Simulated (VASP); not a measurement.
# TiO2 (I4/mmm) in VASP: single point with HSE06

Aim: the single point of TiO2 with HSE06.

Everything below comes from runs of VASP 6.6.1. Logs are shortened: lines on timing, memory, paths and dates and some standing lists are left out, and cuts for length are marked.

**1. The cell of the first run**

The structure is tetragonal, space group I4/mmm (No. 139). The conventional cell has a = 3.390 Å, b = 3.390 Å, c = 4.532 Å, α = 90.00°, β = 90.00°, γ = 90.00°. Ti (site symmetry 4/mmm) has 8 O at 2.04 Å within 2.7 Å. Within 2.7 Å of O (site symmetry -4m2) lie 4 Ti at 2.04 Å and 6 O at 2.27 to 2.40 Å.

**2. Single point, HSE06 (uniaxial z strain -5.5%)**

POSCAR reads:

```
TiO2
1.0
    0.0000000000      2.3968272579      2.2659604896
    2.3968272579      0.0000000000      2.2659604896
    2.3968272579      2.3968272579      0.0000000000
Ti O
1 2
Direct
    0.0000000000      0.0000000000      0.0000000000
    0.2500000000      0.2500000000      0.2500000000
    0.7500000000      0.7500000000      0.7500000000
```

INCAR.step1 reads:

```
PREC = Accurate
ENCUT = 520
EDIFF = 1E-5
ISMEAR = 0
SIGMA = 0.01
LREAL = False
LASPH = True
NELM = 80
ALGO = Normal
ISIF = 2
LWAVE = True
NBANDS = 19
GGA = PE
KPAR = 4
```

INCAR.step2 reads:

```
PREC = Accurate
ENCUT = 520
EDIFF = 1E-6
ISMEAR = 0
SIGMA = 0.01
LREAL = False
LASPH = True
NELM = 80
ALGO = Normal
ISIF = 2
LWAVE = False
LCHARG = True
GGA = PE
LHFCALC = True
HFSCREEN = 0.2079
PRECFOCK = Normal
LVHAR = True
NBANDS = 19
ISTART = 1
KPAR = 4
```

KPOINTS reads:

```
Automatic mesh
0
Gamma
  6 6 6
```

Potentials or basis: VASP PAW PBE potentials, release 64 (Ti_sv, O).

The run is started by

```
cat potpaw_PBE.64/Ti_sv/POTCAR potpaw_PBE.64/O/POTCAR > POTCAR
cp INCAR.step1 INCAR
mpirun -np 4 vasp_std > vasp.out
cp INCAR.step2 INCAR
mpirun -np 4 vasp_std > vasp.out
```

OUTCAR:

```text
PREC = Accurate
   ENCUT = 520
   EDIFF = 1E-6
   ISMEAR = 0
   LREAL = False
   LASPH = True
   NELM = 80
   ISIF = 2
   GGA = PE
   LHFCALC = True
   HFSCREEN = 0.2079
   PRECFOCK = Normal
   ISTART = 1

 ion  position               nearest neighbor table
   1  0.000  0.000  0.000-   3 2.04   3 2.04   3 2.04   2 2.04   3 2.04   2 2.04   2 2.04   2 2.04

   2  0.250  0.250  0.250-   1 2.04   1 2.04   1 2.04   1 2.04
   3  0.750  0.750  0.750-   1 2.04   1 2.04   1 2.04   1 2.04

  LATTYP: Found a body centered tetragonal cell.
 ALAT       =     3.3896256148
 C/A-ratio  =     1.3369975019

  Lattice vectors:

 A1 = (   0.0000000000,  -2.3968272579,  -2.2659604896)
 A2 = (   0.0000000000,   2.3968272579,  -2.2659604896)
 A3 = (   2.3968272579,   0.0000000000,   2.2659604896)

Analysis of symmetry for initial positions (statically):
=====================================================================
 Subroutine PRICEL returns:
 Original cell was already a primitive cell.

 Routine SETGRP: Setting up the symmetry group for a
 body centered tetragonal supercell.

 Subroutine GETGRP returns: Found 16 space group operations
 (whereof 16 operations were pure point group operations)
 out of a pool of 16 trial point group operations.

The static configuration has the point symmetry D_4h.

Analysis of symmetry for dynamics (positions and initial velocities):
=====================================================================
 Subroutine PRICEL returns:
 Original cell was already a primitive cell.

 Routine SETGRP: Setting up the symmetry group for a
 body centered tetragonal supercell.

 Subroutine GETGRP returns: Found 16 space group operations
 (whereof 16 operations were pure point group operations)
 out of a pool of 16 trial point group operations.

The dynamic configuration has the point symmetry D_4h.

 Subroutine INISYM returns: Found 16 space group operations
 (whereof 16 operations are pure point group operations),
 and found     1 'primitive' translations

----------------------------------------------------------------------------------------

                                     Primitive cell

  volume of cell :      26.0349

  direct lattice vectors                    reciprocal lattice vectors
     0.000000000  2.396827258  2.265960490    -0.208609110  0.208609110  0.220656981
     2.396827258  0.000000000  2.265960490     0.208609110 -0.208609110  0.220656981
     2.396827258  2.396827258  0.000000000     0.208609110  0.208609110 -0.220656981

  length of vectors
     3.298387158  3.298387158  3.389625615     0.368408773  0.368408773  0.368408773

  position of ions in fractional coordinates (direct lattice)
     0.000000000  0.000000000  0.000000000
     0.250000000  0.250000000  0.250000000
     0.750000000  0.750000000  0.750000000

  ion indices of the primitive-cell ions
   primitive index   ion index
                 1           1
                 2           2
                 3           3

----------------------------------------------------------------------------------------

 KPOINTS: Automatic mesh

Automatic generation of k-mesh.
 Grid dimensions read from file:
 generate k-points for:    6    6    6

 Generating k-lattice:

  Cartesian coordinates                     Fractional coordinates (reciprocal lattice)
    -0.034768185  0.034768185  0.036776163     0.166666667  0.000000000  0.000000000
     0.034768185 -0.034768185  0.036776163     0.000000000  0.166666667  0.000000000
     0.034768185  0.034768185 -0.036776163     0.000000000  0.000000000  0.166666667

  Length of vectors
     0.061401462  0.061401462  0.061401462

  Shift w.r.t. Gamma in fractional coordinates (k-lattice)
     0.000000000  0.000000000  0.000000000

 Subroutine IBZKPT returns following result:
 ===========================================

 Found     30 irreducible k-points:

 Following reciprocal coordinates:
            Coordinates               Weight
  0.000000  0.000000  0.000000      1.000000
  0.166667  0.000000  0.000000      8.000000
  0.333333  0.000000  0.000000      8.000000
  0.500000  0.000000  0.000000      4.000000
  0.166667  0.166667  0.000000      2.000000
  0.333333  0.166667  0.000000      8.000000
[... 16 lines left out ...]
  0.333333  0.000000  0.333333      4.000000
  0.500000  0.000000  0.333333     16.000000
 [... further k-points ...]
   k-points           NKPTS =     30   k-points in BZ     NKDIM =    216   number of bands    NBANDS=     19
   number of dos      NEDOS =    301   number of ions     NIONS =      3
   total plane-waves  NPLWV =  21952
   dimension x,y,z NGX =    28 NGY =   28 NGZ =   28
   dimension x,y,z NGXF=    56 NGYF=   56 NGZF=   56
   ions per type =               1   2
   NGX,Y,Z   is equivalent  to a cutoff of  14.11, 14.11, 13.73 a.u.
   NGXF,Y,Z  is equivalent  to a cutoff of  28.23, 28.23, 27.47 a.u.
 SYSTEM =  unknown system
   PREC   = accura    normal or accurate (medium, high low for compatibility)
   ISTART =      1    job   : 0-new  1-cont  2-samecut
   ICHARG =      0    charge: 1-file 2-atom 10-const
   ISPIN  =      1    spin polarized calculation?
   LNONCOLLINEAR =      F non collinear calculations
   LSORBIT =      F    spin-orbit coupling
   LASPH  =      T    aspherical Exc in radial PAW
   ENCUT  =  520.0 eV  38.22 Ry    6.18 a.u.   6.13  6.13  6.30*2*pi/ulx,y,z
   NELM   =     80;   NELMIN=  2; NELMDL=  0     # of ELM steps
   EDIFF  = 0.1E-05   stopping-criterion for ELM
   LREAL  =      F    real-space projection
   EDIFFG = 0.1E-04   stopping-criterion for IOM
   NSW    =      0    number of steps for IOM
   IBRION =     -1    ionic relax: 0-MD 1-quasi-New 2-CG
   NFREE  =      0    steps in history (QN), initial steepest desc. (CG)
   ISIF   =      2    stress and relaxation
   ISYM   =      3    0-nonsym 1-usesym 2-fastsym
   POTIM  = 0.5000    time-step for ionic-motion
   TEBEG  =    0.0;   TEEND  =   0.0 temperature during run
   PSTRESS=    0.0 pullay stress
   NELECT =      24.0000    total number of electrons
   NUPDOWN=      -1.0000    fix difference up-down
   EMIN   =  10.00;   EMAX   =-10.00  energy-range for DOS
   EFERMI =   0.00;   METHOD = LEGACY
   ISMEAR =     0;   SIGMA  =   0.01  broadening in eV -4-tet -1-fermi 0-gaus
   EFERMI_NEDOS =   21; number of points for ismear=-14 and -15
   IALGO  =     38    algorithm
   IMIX   =      1    mixing-type and parameters
     AMIX     =   0.40;   BMIX     =  1.00
     AMIX_MAG =   1.60;   BMIX_MAG =  1.00
  volume/ion in A,a.u.               =       8.68        58.56
  Fermi-wavevector in a.u.,A,eV,Ry     =   1.593284  3.010871 34.539141  2.538555
  Thomas-Fermi vector in A             =   2.691538
   LORBIT       =      0    0 simple, 1 ext, 2 COOP (PROOUT), +10 PAW based schemes
   GGA     = PE    functional components
   LHFCALC =     T    Hartree Fock is set to
   PRECFOCK=normal    Normal, Fast or Accurate (Low or Medium for compatibility)
   ENCUT4O =  -1.0   cutoff for four orbital integrals eV
   NKREDX  =     1    reduce k-point grid by
   NKREDY  =     1    reduce k-point grid by
   NKREDZ  =     1    reduce k-point grid by
   AEXX    =    0.2500 exact exchange contribution
   HFSCREEN=    0.2079 screening length (either q_TF or 0.3 A-1)
   HFSCREENC=   0.2079 screening length for correlation (either q_TF or 0.3 A-1)
   ENCUTFOCK=  -1.0 apply spherical cutoff to Coloumb kernel
   IVDW    =     0    specifies the selected vdW correction
   LEPSILON=     F    determine dielectric tensor
   LRPA    =     F    only Hartree local field effects (RPA)
 non-spin polarized calculation
 Gauss-broadening in eV      SIGMA  =   0.01
  energy-cutoff  :      520.00
  volume of cell :       26.03
 maximum number of plane-waves:       716
 NGX is ok and might be reduce to    28

 number of electron      23.9999996 magnetization

 Free energy of the ion-electron system (eV)
  ---------------------------------------------------
  ext. energy  EPLUGINS =         0.00000000
  ---------------------------------------------------
  free energy    TOTEN  =       -32.09799466 eV

  energy without entropy =      -32.09799466  energy(sigma->0) =      -32.09799466

 E-fermi :   8.0464     XC(G=0): -10.2695

 val. band max:        7.8731600402   @ k =   0.5000   0.5000   0.0000
 cond. band min:       9.8463686132   @ k =   0.0000   0.0000   0.0000
 fundamental gap:      1.9732085730
 Fermi energy:         8.0464311623

 k-point     1 :       0.0000    0.0000    0.0000
  band No.  band energies     occupation
      1     -54.7464      2.00000
      2     -29.1600      2.00000
      3     -29.1504      2.00000
      4     -29.1503      2.00000
      5     -14.7651      2.00000
      6     -10.2296      2.00000
[... 11 lines left out ...]
     18      16.9161      0.00000
     19      23.3016      0.00000

 k-point     2 :       0.1667    0.0000    0.0000
  band No.  band energies     occupation
      1     -54.7382      2.00000
      2     -29.2479      2.00000
      3     -29.1657      2.00000
      4     -29.1640      2.00000
      5     -14.3788      2.00000
      6     -10.6875      2.00000
[... 11 lines left out ...]
     18      17.8886      0.00000
     19      23.4677      0.00000

 k-point     3 :       0.3333    0.0000    0.0000
  band No.  band energies     occupation
      1     -54.7219      2.00000
      2     -29.4286      2.00000
      3     -29.1912      2.00000
      4     -29.1848      2.00000
      5     -13.5125      2.00000
      6     -11.5213      2.00000
[... 11 lines left out ...]
     18      19.2335      0.00000
     19      23.9676      0.00000

 k-point     4 :       0.5000    0.0000    0.0000
  band No.  band energies     occupation
      1     -54.7137      2.00000
      2     -29.5159      2.00000
      3     -29.2047      2.00000
      4     -29.1943      2.00000
      5     -12.9456      2.00000
      6     -11.9976      2.00000
[... 407 lines left out ...]
     18      20.8101      0.00000
     19      25.0790      0.00000

 k-point    23 :       0.3333    0.0000    0.3333
  band No.  band energies     occupation
      1     -54.7150      2.00000
      2     -29.4401      2.00000
      3     -29.2492      2.00000
      4     -29.2187      2.00000
      5     -13.1559      2.00000
      6     -11.6055      2.00000
[... 11 lines left out ...]
     18      19.5731      0.00000
     19      23.9212      0.00000

 k-point    24 :       0.5000    0.0000    0.3333
  band No.  band energies     occupation
      1     -54.7068      2.00000
      2     -29.4822      2.00000
      3     -29.2964      2.00000
      4     -29.2400      2.00000
      5     -12.6323      2.00000
      6     -11.9429      2.00000
[... 11 lines left out ...]
     18      20.5890      0.00000
     19      24.5457      0.00000

 [... further k-points ...]

------------------------ aborting loop because EDIFF is reached ----------------------------------------

  FORCE on cell =-STRESS in cart. coord.  units (eV):
  Direction    XX          YY          ZZ          XY          YZ          ZX
  --------------------------------------------------------------------------------------
  -------------------------------------------------------------------------------------
  Total        0.4011642      0.4011642      6.4117313      0.0000000     -0.0000000      0.0000000
  in kB       24.6874911     24.6874911    394.5754844      0.0000000     -0.0000000      0.0000000
  external PRESSURE =     147.9834888 kB  Pullay stress =       0.0000000 kB

 VOLUME and BASIS-vectors are now :
 -----------------------------------------------------------------------------
  energy-cutoff  :      520.00
  volume of cell :       26.03
      direct lattice vectors                 reciprocal lattice vectors
     0.000000000  2.396827258  2.265960490    -0.208609110  0.208609110  0.220656981
     2.396827258  0.000000000  2.265960490     0.208609110 -0.208609110  0.220656981
     2.396827258  2.396827258  0.000000000     0.208609110  0.208609110 -0.220656981

 POSITION                                       TOTAL-FORCE (eV/Angst)
 -----------------------------------------------------------------------------------
      0.00000      0.00000      0.00000         0.000000     -0.000000      0.000000
      1.19841      1.19841      1.13298        -0.000000     -0.000000     -0.000000
      3.59524      3.59524      3.39894         0.000000      0.000000     -0.000000
 -----------------------------------------------------------------------------------
    total drift:                                0.000000      0.000000      0.000001

  FREE ENERGIE OF THE ION-ELECTRON SYSTEM (eV)
  ---------------------------------------------------
  free  energy   TOTEN  =       -32.0979946643 eV

  energy  without entropy=      -32.0979946643  energy(sigma->0) =      -32.09799466
```

Wall time 45 min (4 MPI ranks of Oxide Virtual Turin-like, shared host); peak memory 0.24 GiB.

What came out:

```yaml
Free_energy: -32.0980 eV
Pressure: 14.8 GPa
Band_gap_on_the_k_mesh: 1.97 eV (least direct gap 2.85 eV)
```

Stress tensor (GPa, compression positive):
```
 2.47  0.00  0.00
 0.00  2.47  0.00
 0.00  0.00 39.46
```

Levels at points of the mesh, in eV from the valence-band top:
```tsv
k point	band 8	band 9	band 10	band 11	band 12	band 13	band 14	band 15	band 16	band 17
(0.00, 0.00, 0.00)	-7.51	-7.51	-1.90	-1.90	-0.87	1.97	2.30	6.70	6.95	6.95
(0.50, 0.00, 0.00)	-6.18	-4.46	-4.35	-3.58	-3.44	2.50	2.62	4.00	6.44	6.47
(0.50, 0.50, 0.00)	-6.02	-6.02	-3.14	-3.14	0.00	3.04	3.12	4.32	5.51	5.51
(0.50, 0.00, 0.50)	-6.18	-5.64	-3.46	-2.32	-0.72	2.69	3.30	3.92	5.20	5.52
```

Caveat: the cell differs from its parent crystal (uniaxial z strain -5.5%); the stress differs along the axes, from 2 to 39 GPa; the structure was generated, so it needn't be the stable form of TiO2; the PAW data sets were made with another functional, which shifts forces and pressure a little.
